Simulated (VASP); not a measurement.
Input of a VASP 6.6.1 run:

File INCAR:

```
  PREC = Accurate
  ENCUT = 600
  EDIFF = 1E-6
  ISMEAR = 0
  SIGMA = 0.15
  LREAL = False
  LASPH = True
  NELM = 120
  ALGO = Normal
  ISIF = 2
  LWAVE = False
  LCHARG = False
  GGA = PE
  NBANDS = 52
  GGA_COMPAT = False
```

Contents of KPOINTS:

```
Automatic mesh
0
Gamma
  3 3 3
```

File POSCAR:

```
Lu2ZrO4
1.0
    2.3006900429      1.3283040156      5.7486917738
   -2.3006900429      1.3283040156      5.7486917738
    0.0000000000     -2.6566080311      5.7486917738
Lu Zr O
2 1 4
Direct
    0.7361860420      0.7361860420      0.7361860420
    0.2638139580      0.2638139580      0.2638139580
    0.5000000000      0.5000000000      0.5000000000
    0.0000000000      0.0000000000      0.5000000000
    0.5000000000      0.0000000000      0.0000000000
    0.0000000000      0.5000000000      0.0000000000
    0.0000000000      0.0000000000      0.0000000000
```

Potentials or basis: VASP PAW PBE potentials, release 64 (Lu, Zr_sv, O).

Launch:

```console
$ cat potpaw_PBE.64/Lu/POTCAR potpaw_PBE.64/Zr_sv/POTCAR potpaw_PBE.64/O/POTCAR > POTCAR
$ mpirun -np 1 vasp_std > vasp.out
```

(1) What does it give for the largest force?

(2) Predict the pressure.

(3) Estimate the band gap on the k mesh.

Results:

(1) 0.247 eV/Å.

(2) 0.8 GPa.

(3) 0.07 eV.

Caveat: the k points lie up to 0.54 Å⁻¹ apart; spin-orbit coupling is left out, which moves the levels of the heavy elements.

The PBE single point behind this (7 atoms in its input) took 3.6 min (wall time) on one MPI rank of Intel Xeon 8481C. The host was shared, so the time is rough.
